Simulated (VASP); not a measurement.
# Be2H3 (R32) in VASP: further runs, part 3 of 3

VASP 6.6.1. The steps go on from the part before.

## 5. Relaxation of cell and atoms, PBE

Input file INCAR:

```
SYSTEM = Be2H3
ALGO     = Normal         ! electronic algorithm
EDIFF    = 1E-6           ! SCF threshold, eV
EDIFFG   = -0.01          ! ionic threshold
ENCUT    = 600            ! plane-wave cutoff, eV
GGA      = PE             ! functional
IBRION   = 2              ! ionic algorithm
ISIF     = 3              ! what is computed and relaxed
ISMEAR   = 0              ! smearing method
LASPH    = .TRUE.         ! aspherical terms in the spheres
LCHARG   = .FALSE.        ! write CHGCAR
LREAL    = .FALSE.        ! projectors in reciprocal space
LWAVE    = .FALSE.        ! write WAVECAR
NELM     = 60             ! most SCF steps
NSW      = 100            ! ionic steps
PREC     = Accurate       ! precision mode
SIGMA    = 0.1            ! smearing width, eV
```

Input file KPOINTS:

```
k-points
0
G
  12 12 12
  0 0 0
```

Input file POSCAR:

```
Be2H3
1.0
    2.0103916332      1.1607001506      3.0518975470
   -2.0103916332      1.1607001506      3.0518975470
    0.0000000000     -2.3214003013      3.0518975470
Be H
2 3
Direct
    0.3656291889      0.3656291889      0.3656291889
    0.6343708111      0.6343708111      0.6343708111
    0.0000000000      0.3157060901      0.6842939099
    0.6842939099      0.0000000000      0.3157060901
    0.3157060901      0.6842939099      0.0000000000
```

On the command line:

```bash
cat potpaw_PBE.64/Be/POTCAR potpaw_PBE.64/H/POTCAR > POTCAR
mpirun -np 1 vasp_std > vasp.out
```

Wall time 44 s (1 thread of Intel Xeon 8481C, shared host); peak memory 0.22 GiB.

Results (log left out):

* Free energy: -16.5034 eV
* Relaxed volume: 8.55 Å³/atom
* Relaxed cell: a = 3.835 Å, b = 3.835 Å, c = 3.835 Å, α = 63.29°, β = 63.29°, γ = 63.29°
* Space group after relaxing (to 0.1 Å): R32 (No. 155)
* Energy gained by relaxing: 0.0 meV/atom
* Ionic steps: 2
* Pressure after relaxing: 0.0 GPa
* Largest force after relaxing: 0.006 eV/Å
* Band gap on the k mesh: zero (an odd number of electrons rules out a gap without spin polarisation)

Forces in eV/Å, atoms in the order of the input:
```
Be   0.000  0.000  0.001
Be   0.000  0.000 -0.001
H    0.003 -0.005  0.000
H    0.003  0.005  0.000
H   -0.006  0.000  0.000
```

Stress tensor (GPa, compression positive):
```
 0.07  0.00  0.00
 0.00  0.07  0.00
 0.00  0.00 -0.10
```

Step by step:
```
step  energy change (eV)  largest force (eV/Å)  pressure (GPa)  volume (Å³)
   1              0.0000                0.0182            0.14        42.73
   2             -0.0001                0.0059            0.01        42.77
```

Final structure:
```
Be H
1.0
     2.01176    1.16149    3.05103
    -2.01176    1.16149    3.05103
     0.00000   -2.32298    3.05103
Be H
2 3
Direct
  0.36567 0.36567 0.36567
  0.63433 0.63433 0.63433
  0.00000 0.31549 0.68451
  0.68451 0.00000 0.31549
  0.31549 0.68451 0.00000
```

Levels at points of the mesh, in eV from the Fermi level:
```
           k point  band 1  band 2  band 3  band 4  band 5  band 6  band 7
(0.00, 0.00, 0.00)   -9.91   -3.51   -3.51    2.94    3.33    3.33    4.87
(0.50, 0.00, 0.00)   -7.46   -7.39   -4.29    1.46    3.97    5.18    5.88
(0.50, 0.50, 0.00)   -6.84   -6.79   -5.13   -0.54    2.00    3.42    8.25
(0.50, 0.50, 0.50)   -8.41   -3.90   -3.90   -2.95    2.91    2.91    5.37
```

Caveat: an odd number of electrons without spin polarisation forces a metal; a magnetic or distorted state may lie lower.

## 6. Single point, PBE

This run uses another cell than the first one, of 6.63 Å³/atom.

Input file INCAR:

```
PREC     = Accurate       # precision mode
ENCUT    = 520            # plane-wave cutoff, eV
EDIFF    = 1E-6           # SCF threshold, eV
ISMEAR   = 0              # smearing method
SIGMA    = 0.1            # smearing width, eV
LREAL    = False          # projectors in reciprocal space
LASPH    = True           # aspherical terms in the spheres
NELM     = 100            # most SCF steps
ALGO     = Normal         # electronic algorithm
ISIF     = 2              # what is computed and relaxed
LWAVE    = False          # write WAVECAR
LCHARG   = True           # write CHGCAR
GGA      = PE             # functional
LELF     = True           # ELF
LVHAR    = True         
NBANDS   = 12             # bands
```

Input file KPOINTS:

```
regular mesh
0
Gamma
  6 6 6
```

Input file POSCAR:

```
Be2H3
1.0
    2.2796534500      1.3161585300      1.8409005900
   -2.2796534500      1.3161585300      1.8409005900
    0.0000000000     -2.6323170600      1.8409005900
Be H
2 3
Direct
    0.2599999900      0.2599999900      0.2599999900
    0.7400000100      0.7400000100      0.7400000100
    0.0000000000      0.2500000000      0.7500000000
    0.7500000000      0.0000000000      0.2500000000
    0.2500000000      0.7500000000      0.0000000000
```

Potentials or basis: VASP PAW PBE potentials, release 64 (Be, H).

On the command line:

```bash
cat potpaw_PBE.64/Be/POTCAR potpaw_PBE.64/H/POTCAR > POTCAR
mpirun -np 1 vasp_std > vasp.out
```

Run time: 5.3 s. Hardware: 1 thread of Intel Xeon 8481C, shared host; peak memory 0.14 GiB.

Results (log left out):

```
Free energy            : -14.2075 eV
Pressure               : -10.9 GPa
Largest force          : 0.643 eV/Å
Band gap on the k mesh : zero (an odd number of electrons rules out a gap without spin polarisation)
```

Forces in eV/Å, atoms in the order of the input:
```
Be   0.000  0.000 -0.631
Be   0.000  0.000  0.631
H   -0.322  0.557  0.000
H   -0.322 -0.557  0.000
H    0.643  0.000  0.000
```

Stress tensor (GPa, compression positive):
```
-16.56   0.00   0.00
  0.00 -16.56   0.00
  0.00   0.00   0.50
```

Levels at points of the mesh, in eV from the Fermi level:
| k point | band 1 | band 2 | band 3 | band 4 | band 5 | band 6 | band 7 | band 8 |
| --- | --- | --- | --- | --- | --- | --- | --- | --- |
| (0.00, 0.00, 0.00) | -12.26 | -2.31 | -2.31 | 0.24 | 2.48 | 2.48 | 5.32 | 9.33 |
| (0.50, 0.00, 0.00) | -9.95 | -8.45 | -0.05 | 2.25 | 3.85 | 3.91 | 4.25 | 5.86 |
| (0.50, 0.50, 0.00) | -8.05 | -7.20 | -4.81 | -2.75 | 4.50 | 5.33 | 5.51 | 7.17 |
| (0.50, 0.50, 0.50) | -5.67 | -5.67 | -5.46 | -0.73 | -0.54 | -0.54 | 1.05 | 1.12 |

Caveat: the stress differs along the axes, from -17 to 0 GPa; an odd number of electrons without spin polarisation forces a metal; a magnetic or distorted state may lie lower.

## 7. Summary

```tsv
task	cell	k mesh	cutoff (eV)	gap on the mesh (eV)	pressure (GPa)	largest force (eV/Å)
single point	a = 3.834 Å, angles 63.2°, 5 atoms, atomic positions A	6 × 6 × 6	520	none	0.1	0.02
relaxation of cell and atoms	relaxed from a = 3.212 Å, angles 90.4°, 5 atoms, atomic positions B	6 × 6 × 6	600	none	0.5	0.04
single point	a = 3.831 Å, angles 63.3°, 5 atoms, atomic positions C	12 × 12 × 12	520	none	0.0	0.01
relaxation of cell and atoms	relaxed from a = 3.834 Å, angles 63.2°, 5 atoms, atomic positions A	12 × 12 × 12	600	none	0.0	0.01
single point	a = 3.212 Å, angles 90.4°, 5 atoms, atomic positions B	6 × 6 × 6	520	none	-10.9	0.64
```

Alike in all rows: level PBE; potentials or basis VASP PAW PBE potentials, release 64 (Be, H); no spin polarisation; smearing gaussian 0.1 eV.

Caveats: an odd number of electrons without spin polarisation forces a metal; a magnetic or distorted state may lie lower; the stress differs along the axes, from -17 to 0 GPa (at least some runs).

Absolute energies hang on the potentials; compare differences alone.
